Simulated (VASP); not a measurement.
The system is Li.

```
Li
1.0
     2.88000    0.00000    0.00000
     0.00000    2.88000    0.00000
     0.00000    0.00000    2.88000
Li
1
Direct
  0.00000 0.00000 0.00000
```

This isn't the form of Li at room conditions, which is bcc.

* Program: VASP 6.6.1
* Task: relaxation of cell and atoms
* Functional: r2SCAN
* Potentials or basis: VASP PAW PBE potentials, release 64 (Li_sv)
* Cutoff: 830 eV
* k mesh: 7 × 7 × 7
* Occupations: fermi-dirac, width 0.1 eV
* Spin: no spin polarisation

At the start: pressure -1.3 GPa; volume 23.89 Å³/atom.

Question: How do energy, volume and symmetry change on relaxing?

Answer: Over 4 steps the energy falls by 13.4 meV/atom and the volume is 20.45 Å³/atom (-14.4 %); space group Pm-3m (No. 221, to 0.1 Å) before and after.

The path:
| step | energy change (eV) | largest force (eV/Å) | pressure (GPa) | volume (Å³) |
| --- | --- | --- | --- | --- |
| 1 | 0.0000 | 0.0000 | -1.33 | 23.89 |
| 2 | -0.0050 | 0.0000 | -0.98 | 23.21 |
| 3 | -0.0105 | 0.0000 | -0.91 | 22.26 |
| 4 | -0.0134 | 0.0000 | -0.07 | 20.45 |

Final structure:
```
CELL_PARAMETERS angstrom
2.73484 0.00000 0.00000
0.00000 2.73484 0.00000
0.00000 0.00000 2.73484
ATOMIC_POSITIONS crystal
Li 0.00000 0.00000 0.00000
```

Caveat: the PAW data sets were made with another functional, which shifts forces and pressure a little.

Cost: the r2SCAN cell relaxation behind this took 98 s of wall time on one MPI rank of Intel Xeon 8481C. Command: `mpirun -np 1 vasp_std > vasp.out`. The host was shared with other jobs, which can slow a run.
